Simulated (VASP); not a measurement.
# P (R-3m) in VASP: a series of runs, part 2 of 2

VASP 6.6.1. The steps go on from the part before.

**4. Relaxation of cell and atoms, LDA**

This run uses another cell than the first one, of 16.14 Å³/atom.

Contents of INCAR:

```
SYSTEM = P
PREC = Accurate ; ENCUT = 500
EDIFF = 1E-7 ; ISMEAR = -1
SIGMA = 0.02 ; LREAL = .FALSE.
LASPH = .TRUE. ; NELM = 120
ALGO = Normal ; ISIF = 3
LWAVE = .FALSE. ; LCHARG = .FALSE.
IBRION = 2 ; NSW = 60
EDIFFG = -0.03 ; GGA_COMPAT = .FALSE.
NELMIN = 4
```

Contents of KPOINTS:

```
Automatic mesh
0
G
  9 9 9
  0 0 0
```

Contents of POSCAR:

```
P
1.0
    1.7257250000      0.9963480000      3.1296800000
   -1.7257250000      0.9963480000      3.1296800000
    0.0000000000     -1.9926960000      3.1296800000
P
2
Direct
    0.2270800000      0.2270800000      0.2270800000
    0.7729200000      0.7729200000      0.7729200000
```

Potentials or basis: VASP PAW LDA potentials, release 64 (P).

Launch:

```bash
$ cat potpaw_LDA.64/P/POTCAR > POTCAR
$ mpirun -np 1 vasp_std > vasp.out
```

OUTCAR:

```text
SYSTEM = P
   PREC = Accurate
   ENCUT = 500
   EDIFF = 1E-7
   ISMEAR = -1
   LREAL = .FALSE.
   LASPH = .TRUE.
   NELM = 120
   ISIF = 3
   IBRION = 2
   NSW = 60
   EDIFFG = -0.03
   NELMIN = 4

 ion  position               nearest neighbor table
   1  0.227  0.227  0.227-   2 2.29   2 2.29   2 2.29   2 2.82   2 2.82   2 2.82
   2  0.773  0.773  0.773-   1 2.29   1 2.29   1 2.29   1 2.82   1 2.82   1 2.82

  LATTYP: Found a trigonal (rhomboedric) cell.
 ALAT       =     3.7102200764
 COS(alpha) =     0.5673128971

  Lattice vectors:

 A1 = (   1.7257250000,   0.9963480000,   3.1296800000)
 A2 = (  -1.7257250000,   0.9963480000,   3.1296800000)
 A3 = (   0.0000000000,  -1.9926960000,   3.1296800000)

Analysis of symmetry for initial positions (statically):
=====================================================================
 Subroutine PRICEL returns:
 Original cell was already a primitive cell.

 Routine SETGRP: Setting up the symmetry group for a
 trigonal (rhombohedral) supercell.

 Subroutine GETGRP returns: Found 12 space group operations
 (whereof 12 operations were pure point group operations)
 out of a pool of 12 trial point group operations.

The static configuration has the point symmetry D_3d.

Analysis of symmetry for dynamics (positions and initial velocities):
=====================================================================
 Subroutine PRICEL returns:
 Original cell was already a primitive cell.

 Routine SETGRP: Setting up the symmetry group for a
 trigonal (rhombohedral) supercell.

 Subroutine GETGRP returns: Found 12 space group operations
 (whereof 12 operations were pure point group operations)
 out of a pool of 12 trial point group operations.

The dynamic configuration has the point symmetry D_3d.

 Subroutine INISYM returns: Found 12 space group operations
 (whereof 12 operations are pure point group operations),
 and found     1 'primitive' translations

----------------------------------------------------------------------------------------

                                     Primitive cell

  volume of cell :      32.2875

  direct lattice vectors                    reciprocal lattice vectors
     1.725725000  0.996348000  3.129680000     0.289733300  0.167277564  0.106507162
    -1.725725000  0.996348000  3.129680000    -0.289733300  0.167277564  0.106507162
     0.000000000 -1.992696000  3.129680000     0.000000000 -0.334555129  0.106507162

  length of vectors
     3.710220076  3.710220076  3.710220243     0.351099622  0.351099622  0.351099572

  position of ions in fractional coordinates (direct lattice)
     0.227080000  0.227080000  0.227080000
     0.772920000  0.772920000  0.772920000

  ion indices of the primitive-cell ions
   primitive index   ion index
                 1           1
                 2           2

----------------------------------------------------------------------------------------

 KPOINTS: Automatic mesh

Automatic generation of k-mesh.
 Grid dimensions read from file:
 generate k-points for:    9    9    9

[... 46 lines left out ...]
   number of dos      NEDOS =    301   number of ions     NIONS =      2
   total plane-waves  NPLWV =  21952
   dimension x,y,z NGX =    28 NGY =   28 NGZ =   28
   dimension x,y,z NGXF=    56 NGYF=   56 NGZF=   56
   ions per type =               2
   NGX,Y,Z   is equivalent  to a cutoff of  12.55, 12.55, 12.55 a.u.
   NGXF,Y,Z  is equivalent  to a cutoff of  25.09, 25.09, 25.09 a.u.
 SYSTEM =  P
   PREC   = accura    normal or accurate (medium, high low for compatibility)
   ISTART =      0    job   : 0-new  1-cont  2-samecut
   ICHARG =      2    charge: 1-file 2-atom 10-const
   ISPIN  =      1    spin polarized calculation?
   LNONCOLLINEAR =      F non collinear calculations
   LSORBIT =      F    spin-orbit coupling
   LASPH  =      T    aspherical Exc in radial PAW
   ENCUT  =  500.0 eV  36.75 Ry    6.06 a.u.   6.76  6.76  6.76*2*pi/ulx,y,z
   NELM   =    120;   NELMIN=  4; NELMDL= -5     # of ELM steps
   EDIFF  = 0.1E-06   stopping-criterion for ELM
   LREAL  =      F    real-space projection
   EDIFFG = -.3E-01   stopping-criterion for IOM
   NSW    =     60    number of steps for IOM
   IBRION =      2    ionic relax: 0-MD 1-quasi-New 2-CG
   NFREE  =      1    steps in history (QN), initial steepest desc. (CG)
   ISIF   =      3    stress and relaxation
   ISYM   =      2    0-nonsym 1-usesym 2-fastsym
   POTIM  = 0.5000    time-step for ionic-motion
   TEBEG  =    0.0;   TEEND  =   0.0 temperature during run
   PSTRESS=    0.0 pullay stress
   NELECT =      10.0000    total number of electrons
   NUPDOWN=      -1.0000    fix difference up-down
   EMIN   =  10.00;   EMAX   =-10.00  energy-range for DOS
   EFERMI =   0.00;   METHOD = LEGACY
   ISMEAR =    -1;   SIGMA  =   0.02  broadening in eV -4-tet -1-fermi 0-gaus
   EFERMI_NEDOS =   21; number of points for ismear=-14 and -15
   IALGO  =     38    algorithm
   IMIX   =      4    mixing-type and parameters
     AMIX     =   0.40;   BMIX     =  1.00
     AMIX_MAG =   1.60;   BMIX_MAG =  1.00
  volume/ion in A,a.u.               =      16.14       108.94
  Fermi-wavevector in a.u.,A,eV,Ry     =   1.107636  2.093128 16.692396  1.226857
  Thomas-Fermi vector in A             =   2.244152
   LORBIT       =      0    0 simple, 1 ext, 2 COOP (PROOUT), +10 PAW based schemes
   GGA     = CA    functional components
   LHFCALC =     F    Hartree Fock is set to
   AEXX    =    0.0000 exact exchange contribution
   IVDW    =     0    specifies the selected vdW correction
   LEPSILON=     F    determine dielectric tensor
   LRPA    =     F    only Hartree local field effects (RPA)
 conjugate gradient relaxation of ions
 non-spin polarized calculation
  energy-cutoff  :      500.00
  volume of cell :       32.29
 maximum number of plane-waves:       831
   NGX = 13   NGY = 13   NGZ = 13

--------------------------------------- Ionic step        1  -------------------------------------------

 number of electron      10.0000000 magnetization

 Free energy of the ion-electron system (eV)
  ---------------------------------------------------
  ext. energy  EPLUGINS =         0.00000000
  ---------------------------------------------------
  free energy    TOTEN  =       -12.10504774 eV

  energy without entropy =      -12.10444253  energy(sigma->0) =      -12.10474514

------------------------ aborting loop because EDIFF is reached ----------------------------------------

  FORCE on cell =-STRESS in cart. coord.  units (eV):
  Direction    XX          YY          ZZ          XY          YZ          ZX
  --------------------------------------------------------------------------------------
  -------------------------------------------------------------------------------------
  Total       -0.5263745     -0.5263748     -0.8762254      0.0000000      0.0000000      0.0000000
  in kB      -26.1199068    -26.1199177    -43.4803081      0.0000000      0.0000000      0.0000000
  external PRESSURE =     -31.9067109 kB  Pullay stress =       0.0000000 kB
[... 89 lines left out ...]
  FREE ENERGIE OF THE ION-ELECTRON SYSTEM (eV)
  ---------------------------------------------------
  free  energy   TOTEN  =       -12.1243949073 eV

  energy  without entropy=      -12.1240974607  energy(sigma->0) =      -12.12424618

[... ionic steps 4 to 8 ...]

--------------------------------------- Ionic step        9  -------------------------------------------

 number of electron       9.9999999 magnetization

 E-fermi :  10.0033     XC(G=0): -11.3207

 val. band max:        9.9927394360   @ k =  -0.3333   0.1111   0.0000
 cond. band min:      10.0630965779   @ k =   0.4444   0.1111   0.1111
 fundamental gap:      0.0703571419
 Fermi energy:        10.0033030720

 k-point     1 :       0.0000    0.0000    0.0000
  band No.  band energies     occupation
      1      -7.0299      2.00000
      2       7.1159      2.00000
      3       7.2228      2.00000
      4       7.2228      2.00000
      5       7.6220      2.00000
      6      12.1836      0.00000
      7      13.2598      0.00000
      8      13.2598      0.00000
      9      15.4045      0.00000
[... 347 lines left out ...]
--------------------------------------- Ionic step       11  -------------------------------------------

 number of electron       9.9999999 magnetization

 Free energy of the ion-electron system (eV)
  ---------------------------------------------------
  ext. energy  EPLUGINS =         0.00000000
  ---------------------------------------------------
  free energy    TOTEN  =       -12.14286011 eV

  energy without entropy =      -12.14238064  energy(sigma->0) =      -12.14262038

 E-fermi :   9.8768     XC(G=0): -11.2759

 val. band max:        9.8635769618   @ k =  -0.3333   0.1111   0.0000
 cond. band min:       9.9799908869   @ k =   0.4444   0.1111   0.1111
 fundamental gap:      0.1164139251
 Fermi energy:         9.8767780600

 k-point     1 :       0.0000    0.0000    0.0000
  band No.  band energies     occupation
      1      -7.0810      2.00000
      2       6.9520      2.00000
      3       7.0993      2.00000
      4       7.0993      2.00000
      5       7.3590      2.00000
      6      11.9862      0.00000
      7      13.0870      0.00000
      8      13.0870      0.00000
      9      15.2892      0.00000
[... 305 lines left out ...]
  FREE ENERGIE OF THE ION-ELECTRON SYSTEM (eV)
  ---------------------------------------------------
  free  energy   TOTEN  =       -12.1428601060 eV

  energy  without entropy=      -12.1423806443  energy(sigma->0) =      -12.14262038

 reached required accuracy - stopping structural energy minimisation
```

OSZICAR:

```text
N       E                     dE             d eps       ncg     rms          rms(c)
DAV:   1     0.206390028262E+02    0.20639E+02   -0.46792E+03  1530   0.935E+02
DAV:   2    -0.112205013756E+02   -0.31860E+02   -0.30832E+02  2316   0.125E+02
DAV:   3    -0.121665645869E+02   -0.94606E+00   -0.94334E+00  1986   0.235E+01
DAV:   4    -0.121731013672E+02   -0.65368E-02   -0.65263E-02  2173   0.204E+00
[... 85 lines left out ...]
DAV:   1    -0.121428712991E+02   -0.81197E-04   -0.54241E-03  1604   0.475E-01    0.399E-02
DAV:   2    -0.121428690903E+02    0.22088E-05   -0.21923E-04  2190   0.128E-01    0.200E-02
DAV:   3    -0.121428610795E+02    0.80108E-05   -0.11488E-05  1805   0.220E-02    0.542E-03
DAV:   4    -0.121428601248E+02    0.95471E-06   -0.20671E-06  2193   0.900E-03    0.393E-03
DAV:   5    -0.121428601060E+02    0.18785E-07   -0.26927E-08   887   0.157E-03
  11 F= -.12142860E+02 E0= -.12142620E+02  d E =-.700240E-04
```

CONTCAR:

```text
P
   1.00000000000000
     1.7090195982412089    0.9867031255517990    2.9376516835407198
    -1.7090195982412089    0.9867031255517990    2.9376516835407198
    -0.0000000000000001   -1.9734062511035979    2.9376516835407198
  P
     2
Direct
     0.2333064214235250    0.2333064214235250    0.2333064214235250
     0.7666935785764750    0.7666935785764750    0.7666935785764750

  0.00000000E+00  0.00000000E+00  0.00000000E+00
  0.00000000E+00  0.00000000E+00  0.00000000E+00
```

It took 2.1 min on 1 thread of Intel Xeon Platinum 8259CL at 2.50GHz (Skylake/Cascade Lake), shared host; peak memory 0.15 GiB.

Results:

```yaml
Free_energy: -12.1429 eV
Relaxed_volume: 14.86 Å³/atom
Relaxed_cell: a = 3.539 Å, b = 3.539 Å, c = 3.539 Å, α = 57.75°, β = 57.75°, γ = 57.75°
Space_group_after_relaxing_to_0.1_Å: R-3m (No. 166)
Energy_gained_by_relaxing: 18.9 meV/atom
Ionic_steps: 11
Pressure_after_relaxing: 0.0 GPa
Band_gap_on_the_k_mesh: zero (bands 5 and 6 overlap by 0.98 eV)
```

Forces in eV/Å, atoms in the order of the input:
```
P    0.000  0.000 -0.003
P    0.000  0.000  0.003
```

Step by step:
```csv
step,energy change (eV),largest force (eV/Å),pressure (GPa),volume (Å³)
1,0.0000,0.1401,-3.19,32.29
2,-0.0193,0.3054,0.46,30.81
3,-0.0193,0.3227,0.73,30.71
4,-0.0294,0.1079,0.14,30.41
5,-0.0336,0.0746,-0.39,30.20
6,-0.0366,0.1383,-0.70,29.78
7,-0.0371,0.0346,-0.65,29.94
8,-0.0372,0.0629,-0.67,29.90
9,-0.0369,0.0072,0.91,29.42
10,-0.0377,0.0310,0.01,29.69
11,-0.0378,0.0028,-0.02,29.72
```

Final structure:
```cif
data_structure
_symmetry_space_group_name_H-M 'P 1'
_symmetry_Int_Tables_number 1
_cell_length_a 3.5389
_cell_length_b 3.5389
_cell_length_c 3.5389
_cell_angle_alpha 57.752
_cell_angle_beta 57.752
_cell_angle_gamma 57.752
_cell_volume 29.72
loop_
_atom_site_label
_atom_site_type_symbol
_atom_site_fract_x
_atom_site_fract_y
_atom_site_fract_z
_atom_site_occupancy
P1 P 0.23331 0.23331 0.23331 1
P2 P 0.76669 0.76669 0.76669 1
```

**5. The runs side by side**

| task | cell | gap on the mesh (eV) | pressure (GPa) | largest force (eV/Å) |
| --- | --- | --- | --- | --- |
| single point | a = 3.538 Å, angles 57.8°, 2 atoms, atomic positions A | none | -0.2 | 0.04 |
| single point | a = 3.550 Å, angles 57.8°, 2 atoms, atomic positions A | none | -1.3 | 0.09 |
| relaxation of cell and atoms | relaxed from a = 3.710 Å, angles 55.4°, 2 atoms, atomic positions B | none | 0.0 | - |

Alike in all rows: level LDA; potentials or basis VASP PAW LDA potentials, release 64 (P); no spin polarisation; k mesh 9 × 9 × 9; cutoff (eV) 500; smearing fermi-dirac 0.02 eV.

Absolute energies hang on the potentials; compare differences alone.

The gap in the log of VASP goes by the Fermi energy; the results here count the filled bands.